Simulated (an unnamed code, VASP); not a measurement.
# One calculation of AgCl, two programs

```
Ag Cl
1.0
    -3.96430    0.00000   -0.19707
     0.00000   -3.96806    0.00000
    -0.54946    0.00000   11.21022
Ag Cl
4 4
Direct
  0.74965 0.75000 0.12519
  0.74965 0.75000 0.62519
  0.25035 0.25000 0.37481
  0.25035 0.25000 0.87481
  0.25005 0.25000 0.12486
  0.25005 0.25000 0.62486
  0.74995 0.75000 0.37514
  0.74995 0.75000 0.87514
```

Alike in both runs: task single point; functional PBE; k mesh 7 × 7 × 3; occupations gaussian, width 0.05 eV; no spin polarisation.

```csv
,VASP,unnamed code
version,VASP 6.6.1,unnamed code
potentials or method,"VASP PAW PBE potentials, release 64 (Ag, Cl)","scalar-relativistic, plane waves, PAW"
plane-wave cutoff (eV),520,420
valence electrons in the cell,72,104
```

VASP gave:

* gap on the k mesh at the Fermi level (eV): 0.95
* least direct gap on the mesh (eV): 2.18
* pressure (GPa): -0.1

Task: Estimate the unnamed code's values.

Result: gap on the k mesh at the Fermi level (eV): 0.96; least direct gap on the mesh (eV): 2.18; pressure (GPa): 0.0.

VASP's potentials hold 72 valence electrons a cell and the unnamed code's 104, so a difference there can come from the potentials and not from the codes.

Time and hardware:

- unnamed code: 18 s of wall time on 2 threads of an Arm Neoverse V1, started by `dft run input.yaml --threads 2 --pin off --max-ram 5120MiB --backend cpu --events-out ev --progress --plain --runs-dir out`.

Each time is that of a single run on a host shared with other jobs, which can slow it. A time includes anything else that the run computed. The unnamed code was a development build. These times show the scale of the cost.
